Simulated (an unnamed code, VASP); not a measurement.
# Two plane-wave programs on CdMo2

The input INCAR:

```
PREC = Accurate
ENCUT = 600
EDIFF = 1E-7
ISMEAR = 0
SIGMA = 0.1
LREAL = False
LASPH = True
NELM = 80
ALGO = Normal
ISIF = 3
LWAVE = False
LCHARG = False
GGA = PE
IBRION = 2
NSW = 90
EDIFFG = -0.04
```

The input KPOINTS:

```
regular mesh
0
Gamma
  6 6 6
```

File POSCAR:

```
CdMo2
1.0
    1.7403584014      1.0047963915      5.2563275782
   -1.7403584014      1.0047963915      5.2563275782
    0.0000000000     -2.0095927830      5.2563275782
Cd Mo
1 2
Direct
    0.0000000000      0.0000000000      0.0000000000
    0.7500000000      0.7500000000      0.7500000000
    0.2500000000      0.2500000000      0.2500000000
```

Input for the unnamed code:

```yaml
crystal:
  lattice:
    - [1.7403584014, 1.0047963915, 5.2563275782]
    - [-1.7403584014, 1.0047963915, 5.2563275782]
    - [0.0, -2.009592783, 5.2563275782]
  atoms:
    - { symbol: Cd, position: [0.0, 0.0, 0.0] }
    - { symbol: Mo, position: [0.75, 0.75, 0.75] }
    - { symbol: Mo, position: [0.25, 0.25, 0.25] }
basis:
  ecutwfc: 420
kpoints:
  mp_grid: { grid: [6, 6, 6] }
hamiltonian:
  xc: pbe
scf:
  occupations: { method: gaussian, width: 0.1 }
  lower_state_search: "off"
output:
  forces: true
  stress: true
  eigenvalues: true
relax:
  adjacent_minimum: "off"
  f_tol: 0.04
  max_steps: 70
  cell: { stress_tol: 0.4 }
```

Alike in both runs: task relaxation of cell and atoms; functional PBE; k mesh 6 × 6 × 6; occupations gaussian, width 0.1 eV; no spin polarisation.

```csv
,VASP,unnamed code
version,VASP 6.6.1,unnamed code
potentials or method,"VASP PAW PBE potentials, release 64 (Cd, Mo_sv)","scalar-relativistic, plane waves, PAW"
plane-wave cutoff (eV),600,420
valence electrons in the cell,40,48
```

```tsv
	VASP	unnamed code	unnamed code less VASP
gap on the k mesh at the Fermi level, each at its own relaxed structure (eV)	none	none	-
relaxed volume (Å³/atom)	18.39	18.37	-0.020
relaxed length of the cell vector where the two differ most in proportion (Å)	7.072	7.080	+0.0072
```

A gap of «none» marks a metal or a gap that the smearing closes. VASP's potentials hold 40 valence electrons a cell and the unnamed code's 48, so a difference there can come from the potentials and not from the codes.

Run times:

|  | unnamed code | VASP |
| --- | --- | --- |
| wall time | 40 s | not given |
| run on | 1 thread | 1 core |
| processor | Arm Neoverse V2 | Intel Xeon 6975P-C (Granite Rapids) |
| launch command | `dft run input.yaml --threads 1 --pin off --max-ram 2560MiB --backend cpu --events-out ev --progress --plain --runs-dir out` | `mpirun -np 1 vasp_std > vasp.out` |

Each run was timed once on a host shared with other jobs, which can slow it. The unnamed code's time covers its whole relaxation, of 18 steps. The unnamed code was a development build.
